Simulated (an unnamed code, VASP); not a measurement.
# Two plane-wave programs on SiO2

```xyz
24
Lattice="-4.5798 4.5798 4.1156 4.5798 -4.5798 4.1156 4.5798 4.5798 -4.1156" Properties=species:S:1:pos:R:3 pbc="T T T"
Si   -1.8783    4.0043    2.6196
Si    1.8783    5.1553    2.6196
Si    4.0043   -1.8783    2.6196
Si    0.5755    2.7015    1.4959
Si   -0.5755    6.4581    1.4959
Si    5.1553    1.8783    2.6196
Si    2.7015    0.5755    1.4959
Si    6.4581   -0.5755    1.4959
O     0.0000    2.5952    0.0000
O    -1.3319    1.3319    6.3490
O    -0.6390    2.9595    2.5318
O     0.0000    6.5644    0.0000
O     1.3319   -1.3319    6.3490
O     1.6203    3.9408    1.5838
O     3.9408    1.6203    1.5838
O     3.2479    3.2479   -2.2335
O     0.6390    6.2001    2.5318
O     6.5644    0.0000    0.0000
O     2.9595   -0.6390    2.5318
O     5.2188   -1.6203    1.5838
O     2.5952    0.0000    0.0000
O    -1.6203    5.2188    1.5838
O     1.3319    1.3319    1.8821
O     6.2001    0.6390    2.5318
```

Alike in both runs: task relaxation of cell and atoms; functional PBE; k mesh 4 × 4 × 4; occupations gaussian, width 0.02 eV; no spin polarisation.

|  | VASP | unnamed code |
| --- | --- | --- |
| version | VASP 6.6.1 | unnamed code |
| potentials or method | VASP PAW PBE potentials, release 64 (Si, O) | scalar-relativistic, plane waves, PAW |
| plane-wave cutoff (eV) | 600 | 420 |
| valence electrons in the cell | 128 | 128 |

|  | VASP | unnamed code | unnamed code less VASP |
| --- | --- | --- | --- |
| gap on the k mesh at the Fermi level, each at its own relaxed structure (eV) | 5.65 | 5.65 | -0.004 |
| relaxed volume (Å³/atom) | 14.75 | 14.83 | +0.079 |
| relaxed length of the cell vector where the two differ most in proportion (Å) | 7.737 | 7.750 | +0.0127 |

The unnamed code's warnings: xc potential rough in thin density.

Time and hardware:

- unnamed code: 89 s of wall time on 4 threads of an Intel Xeon at 2.6 GHz (Ice Lake), started by `dft run input.yaml --threads 4 --pin off --max-ram 9216MiB --backend cpu --events-out ev --progress --plain --runs-dir out`.

Each time is that of a single run on a host shared with other jobs, which can slow it. The unnamed code's time covers its whole relaxation, of 10 steps. The unnamed code was a development build. These times show the scale of the cost.
